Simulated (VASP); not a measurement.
# Si28SnH36 in VASP: further runs

Aim: see how the results for Si28SnH36 move with the level of theory and the settings. Levels: HSE06, PBEsol. Tasks: single point, relaxation of the atoms.

All numbers are computed with VASP 6.6.1; they aren't measurements. Logs are shortened: lines on timing, memory, paths and dates and some standing lists are left out, and cuts for length are marked.

## 1. The cell of the first run

The cell holds a cluster in a box, 65 atoms: a = 21.000 Å, b = 21.000 Å, c = 21.000 Å, α = 90.00°, β = 90.00°, γ = 90.00°.

## 2. Single point, HSE06

File POSCAR:

```
Si28SnH36
1.0
   21.0000000000      0.0000000000      0.0000000000
    0.0000000000     21.0000000000      0.0000000000
    0.0000000000      0.0000000000     21.0000000000
Sn Si H
1 28 36
Direct
    0.4999540000      0.4999840000      0.4998430000
    0.3064770000      0.5697120000      0.5698730000
    0.5699020000      0.3064330000      0.5695200000
    0.5697390000      0.5700180000      0.3063240000
    0.5705430000      0.5705480000      0.5703450000
    0.3682650000      0.3686410000      0.4995480000
    0.3682830000      0.6313900000      0.5000930000
    0.6315650000      0.3685740000      0.5000450000
    0.6317070000      0.6313160000      0.4995390000
    0.4302440000      0.4301330000      0.3062870000
    0.4294030000      0.4294130000      0.5703770000
    0.4299810000      0.6935700000      0.5695000000
    0.6934090000      0.4302460000      0.5697930000
    0.3685680000      0.4998200000      0.3681820000
    0.3686210000      0.5002230000      0.6315190000
    0.6313180000      0.5001710000      0.3681370000
    0.6312990000      0.4997240000      0.6314860000
    0.4299070000      0.3065030000      0.4300490000
    0.4294220000      0.5705710000      0.4293130000
    0.4302480000      0.5700700000      0.6932920000
    0.6935100000      0.5696130000      0.4297890000
    0.4996500000      0.3683520000      0.3683910000
    0.5001800000      0.3682840000      0.6312050000
    0.5002470000      0.6316530000      0.3684810000
    0.4997410000      0.6317000000      0.6311300000
    0.3064180000      0.4303690000      0.4298620000
    0.5704560000      0.4294160000      0.4292570000
    0.5695440000      0.4300710000      0.6933430000
    0.5700140000      0.6934990000      0.4301260000
    0.2536450000      0.5356550000      0.5360240000
    0.2764560000      0.6157450000      0.6158500000
    0.5359790000      0.2536620000      0.5354390000
    0.6158600000      0.2763330000      0.6155230000
    0.5357100000      0.5362870000      0.2534010000
    0.6158380000      0.6160110000      0.2764240000
    0.3243350000      0.3248620000      0.5356700000
    0.3242990000      0.6750870000      0.4639380000
    0.6755110000      0.3248160000      0.4639170000
    0.6756560000      0.6750500000      0.5356920000
    0.3842290000      0.3842580000      0.2760820000
    0.4644090000      0.4640880000      0.2535910000
    0.3840690000      0.7236190000      0.6155820000
    0.4638120000      0.7463850000      0.5353970000
    0.7234700000      0.3841960000      0.6157280000
    0.7462160000      0.4643480000      0.5359490000
    0.3248070000      0.5359820000      0.3242690000
    0.3248660000      0.4641180000      0.6754860000
    0.6750620000      0.4640070000      0.3242080000
    0.6750930000      0.5358010000      0.6754360000
    0.3839350000      0.2764490000      0.3840290000
    0.4637810000      0.2537020000      0.4641290000
    0.3841410000      0.6160750000      0.7231620000
    0.4642690000      0.5363770000      0.7462470000
    0.7463140000      0.5355060000      0.4636290000
    0.7235680000      0.6156210000      0.3838090000
    0.5357750000      0.3244370000      0.3246010000
    0.4640430000      0.3243410000      0.6749580000
    0.4641320000      0.6755880000      0.3247020000
    0.5358570000      0.6756390000      0.6749040000
    0.2763120000      0.3843640000      0.3839110000
    0.2536490000      0.4644780000      0.4637550000
    0.5353700000      0.4640340000      0.7460250000
    0.6155430000      0.3841890000      0.7235650000
    0.5361720000      0.7462740000      0.4642770000
    0.6159250000      0.7235900000      0.3840730000
```

File INCAR.step1:

```
SYSTEM = Si28SnH36
  ALGO = Normal
  EDIFF = 1E-5
  ENCUT = 520
  GGA = PE
  ISIF = 2
  ISMEAR = -1
  LASPH = .True.
  LCHARG = .False.
  LREAL = Auto
  LUSENCCL = .False.
  LWAVE = .True.
  NBANDS = 119
  NELM = 80
  PREC = Accurate
  SIGMA = 0.05
```

File INCAR.step2:

```
SYSTEM = Si28SnH36
  ALGO = Normal
  EDIFF = 1E-6
  ENCUT = 520
  GGA = PE
  HFSCREEN = 0.2079
  ISIF = 2
  ISMEAR = -1
  ISTART = 1
  LASPH = .True.
  LCHARG = .False.
  LHFCALC = .True.
  LREAL = Auto
  LUSENCCL = .False.
  LWAVE = .False.
  NBANDS = 119
  NELM = 80
  PREC = Accurate
  PRECFOCK = Fast
  SIGMA = 0.05
```

File KPOINTS:

```
k-points
0
Gamma
  1 1 1
  0 0 0
```

Potentials or basis: VASP PAW PBE potentials, release 64 (Sn_d, Si, H).

On the command line:

```console
$ cat potpaw_PBE.64/Sn_d/POTCAR potpaw_PBE.64/Si/POTCAR potpaw_PBE.64/H/POTCAR > POTCAR
$ cp INCAR.step1 INCAR
$ mpirun -np 1 vasp_gam > vasp.out
$ cp INCAR.step2 INCAR
$ mpirun -np 1 vasp_gam > vasp.out
```

OUTCAR:

```text
SYSTEM = Si28SnH36
   EDIFF = 1E-6
   ENCUT = 520
   GGA = PE
   HFSCREEN = 0.2079
   ISIF = 2
   ISMEAR = -1
   ISTART = 1
   LASPH = .True.
   LHFCALC = .True.
   LREAL = Auto
   NELM = 80
   PREC = Accurate
   PRECFOCK = Fast

 ion  position               nearest neighbor table
   1  0.500  0.500  0.500-  19 2.57   5 2.57  11 2.57  27 2.57
   2  0.306  0.570  0.570-  30 1.50  31 1.50  15 2.35   7 2.35
   3  0.570  0.306  0.570-  32 1.50  33 1.50   8 2.35  23 2.35
   4  0.570  0.570  0.306-  34 1.50  35 1.50  16 2.35  24 2.35
   5  0.571  0.571  0.570-  17 2.34   9 2.34  25 2.34   1 2.57
   6  0.368  0.369  0.500-  36 1.51  11 2.34  18 2.35  26 2.35
[... 57 lines left out ...]
  64  0.536  0.746  0.464-  29 1.50
  65  0.616  0.724  0.384-  29 1.50

  LATTYP: Found a simple cubic cell.
 ALAT       =    21.0000000000

  Lattice vectors:

 A1 = (  21.0000000000,   0.0000000000,   0.0000000000)
 A2 = (   0.0000000000,  21.0000000000,   0.0000000000)
 A3 = (   0.0000000000,   0.0000000000,  21.0000000000)

Analysis of symmetry for initial positions (statically):
=====================================================================
 Subroutine PRICEL returns:
 Original cell was already a primitive cell.

 Routine SETGRP: Setting up the symmetry group for a
 simple cubic supercell.

 Subroutine GETGRP returns: Found  1 space group operations
 (whereof  1 operations were pure point group operations)
 out of a pool of 48 trial point group operations.

The static configuration has the point symmetry C_1 .

Analysis of symmetry for dynamics (positions and initial velocities):
=====================================================================
 Subroutine PRICEL returns:
 Original cell was already a primitive cell.

 Routine SETGRP: Setting up the symmetry group for a
 simple cubic supercell.

 Subroutine GETGRP returns: Found  1 space group operations
 (whereof  1 operations were pure point group operations)
 out of a pool of 48 trial point group operations.

The dynamic configuration has the point symmetry C_1 .

 Subroutine INISYM returns: Found  1 space group operations
 (whereof  1 operations are pure point group operations),
 and found     1 'primitive' translations

----------------------------------------------------------------------------------------

                                     Primitive cell

  volume of cell :    9261.0000

[... 204 lines left out ...]
   EFERMI =   0.00;   METHOD = LEGACY
   ISMEAR =    -1;   SIGMA  =   0.05  broadening in eV -4-tet -1-fermi 0-gaus
   EFERMI_NEDOS =   21; number of points for ismear=-14 and -15
   IALGO  =     38    algorithm
   IMIX   =      1    mixing-type and parameters
     AMIX     =   0.40;   BMIX     =  1.00
     AMIX_MAG =   1.60;   BMIX_MAG =  1.00
  volume/ion in A,a.u.               =     142.48       961.48
  Fermi-wavevector in a.u.,A,eV,Ry     =   0.424972  0.803081  2.457231  0.180601
  Thomas-Fermi vector in A             =   1.390062
   LORBIT       =      0    0 simple, 1 ext, 2 COOP (PROOUT), +10 PAW based schemes
   GGA     = PE    functional components
   LHFCALC =     T    Hartree Fock is set to
   PRECFOCK=fast      Normal, Fast or Accurate (Low or Medium for compatibility)
   ENCUT4O =  -1.0   cutoff for four orbital integrals eV
   NKREDX  =     1    reduce k-point grid by
   NKREDY  =     1    reduce k-point grid by
   NKREDZ  =     1    reduce k-point grid by
   AEXX    =    0.2500 exact exchange contribution
   HFSCREEN=    0.2079 screening length (either q_TF or 0.3 A-1)
   HFSCREENC=   0.2079 screening length for correlation (either q_TF or 0.3 A-1)
   ENCUTFOCK=  -1.0 apply spherical cutoff to Coloumb kernel
   IVDW    =     0    specifies the selected vdW correction
   LEPSILON=     F    determine dielectric tensor
   LRPA    =     F    only Hartree local field effects (RPA)
 non-spin polarized calculation
  energy-cutoff  :      520.00
  volume of cell :     9261.00
 maximum number of plane-waves:    124544
 NGX is ok and might be reduce to   160

 number of electron     161.9999985 magnetization

 Free energy of the ion-electron system (eV)
  ---------------------------------------------------
  ext. energy  EPLUGINS =         0.00000000
  ---------------------------------------------------
  free energy    TOTEN  =      -318.07832593 eV

  energy without entropy =     -318.07832593  energy(sigma->0) =     -318.07832593

 E-fermi :  -4.6111     XC(G=0):  -1.0529

 val. band max:       -5.8948863156   @ k =   0.0000   0.0000   0.0000
 cond. band min:      -1.6233304760   @ k =   0.0000   0.0000   0.0000
 fundamental gap:      4.2715558396
 Fermi energy:        -4.6110906271

 k-point     1 :       0.0000    0.0000    0.0000
  band No.  band energies     occupation
      1     -27.3056      2.00000
      2     -27.3055      2.00000
      3     -27.3055      2.00000
      4     -27.2527      2.00000
      5     -27.2527      2.00000
      6     -16.4870      2.00000
[... 85 lines left out ...]
     92      -0.7656      0.00000
     93      -0.6876      0.00000
 [bands above 93 left out]

------------------------ aborting loop because EDIFF is reached ----------------------------------------

  FORCE on cell =-STRESS in cart. coord.  units (eV):
  Direction    XX          YY          ZZ          XY          YZ          ZX
  --------------------------------------------------------------------------------------
  -------------------------------------------------------------------------------------
  Total       -3.5284937     -3.5290804     -3.5383422     -0.0054244      0.0004338      0.0031252
  in kB       -0.6104387     -0.6105402     -0.6121425     -0.0009384      0.0000751      0.0005407
  external PRESSURE =      -0.6110405 kB  Pullay stress =       0.0000000 kB

 VOLUME and BASIS-vectors are now :
 -----------------------------------------------------------------------------
  energy-cutoff  :      520.00
  volume of cell :     9261.00
      direct lattice vectors                 reciprocal lattice vectors
    21.000000000  0.000000000  0.000000000     0.047619048  0.000000000  0.000000000
     0.000000000 21.000000000  0.000000000     0.000000000  0.047619048  0.000000000
     0.000000000  0.000000000 21.000000000     0.000000000  0.000000000  0.047619048

 POSITION                                       TOTAL-FORCE (eV/Angst)
 -----------------------------------------------------------------------------------
     10.49903     10.49966     10.49670         0.001717      0.000794     -0.000564
      6.43602     11.96395     11.96733        -0.321462      0.043709      0.042734
     11.96794      6.43509     11.95992         0.044141     -0.320203      0.043403
     11.96452     11.97038      6.43280         0.042561      0.043618     -0.321027
     11.98140     11.98151     11.97725        -0.001001     -0.000155      0.000331
      7.73357      7.74146     10.49051        -0.167612     -0.167639      0.116223
[... 57 lines left out ...]
     11.25961     15.67175      9.74982         0.153012     -0.191149     -0.156077
     12.93442     15.19539      8.06553        -0.161175     -0.094550      0.161431
 -----------------------------------------------------------------------------------
    total drift:                                0.009667     -0.001712      0.021933

  FREE ENERGIE OF THE ION-ELECTRON SYSTEM (eV)
  ---------------------------------------------------
  free  energy   TOTEN  =      -318.0783259307 eV

  energy  without entropy=     -318.0783259307  energy(sigma->0) =     -318.07832593
```

Run time: 8.1 min. Hardware: 1 × NVIDIA H100 80GB with 1 thread of Intel Xeon Platinum 8481C at 2.70GHz (Sapphire Rapids), shared host; peak memory 4.7 GiB.

Results:

- Free energy: -318.0783 eV
- Largest force: 0.327 eV/Å
- Gap between the frontier levels: 4.27 eV

Forces in eV/Å, atoms in the order of the input:
```
Sn   0.002  0.001 -0.001
Si  -0.321  0.044  0.043
Si   0.044 -0.320  0.043
Si   0.043  0.044 -0.321
Si  -0.001  0.000  0.000
Si  -0.168 -0.168  0.116
Si  -0.168  0.168 -0.115
Si   0.169 -0.168 -0.115
Si   0.167  0.168  0.115
Si  -0.043 -0.043 -0.322
Si   0.000  0.001 -0.001
Si  -0.044  0.321  0.044
Si   0.320 -0.044  0.044
Si  -0.168  0.115 -0.168
Si  -0.168 -0.114  0.167
Si   0.168 -0.114 -0.168
Si   0.168  0.113  0.168
Si  -0.042 -0.321 -0.042
Si   0.000 -0.001  0.000
Si  -0.044  0.044  0.320
Si   0.321  0.042 -0.043
Si   0.115 -0.166 -0.167
Si  -0.115 -0.167  0.167
Si  -0.115  0.168 -0.169
Si   0.116  0.168  0.169
Si  -0.321 -0.043 -0.044
Si  -0.001  0.001  0.001
Si   0.045 -0.046  0.319
Si   0.043  0.320 -0.042
H    0.191  0.156  0.154
H    0.094 -0.161 -0.162
H    0.155  0.191  0.156
H   -0.162  0.095 -0.162
H    0.155  0.152  0.191
H   -0.162 -0.162  0.093
H    0.148  0.146 -0.114
H    0.149 -0.145  0.115
H   -0.148  0.146  0.114
H   -0.148 -0.146 -0.114
H    0.161  0.161  0.096
H   -0.156 -0.155  0.191
H    0.161 -0.095 -0.162
H   -0.153 -0.192  0.156
H   -0.094  0.162 -0.161
H   -0.192 -0.156  0.153
H    0.146 -0.114  0.148
H    0.146  0.114 -0.148
H   -0.146  0.114  0.148
H   -0.146 -0.113 -0.148
H    0.162  0.094  0.162
H   -0.154  0.191 -0.155
H    0.162 -0.162 -0.093
H   -0.155  0.152 -0.193
H   -0.191  0.156 -0.152
H   -0.095 -0.161  0.162
H   -0.114  0.148  0.147
H    0.114  0.149 -0.145
H    0.113 -0.148  0.146
H   -0.113 -0.148 -0.145
H    0.095  0.161  0.161
H    0.191 -0.156 -0.154
H    0.156 -0.155 -0.192
H   -0.162  0.161 -0.095
H    0.153 -0.191 -0.156
H   -0.161 -0.095  0.161
```

Levels at points of the mesh, in eV from the valence-band top:
```tsv
k point	band 77	band 78	band 79	band 80	band 81	band 82	band 83	band 84	band 85	band 86
(0.00, 0.00, 0.00)	-0.44	-0.44	0.00	0.00	0.00	4.27	4.63	4.63	4.63	4.66
```

Caveat: the PAW data sets were made with another functional, which shifts forces and pressure a little; spin-orbit coupling is left out, which moves the levels of the heavy elements.

(Continued in part 2 of 2.)
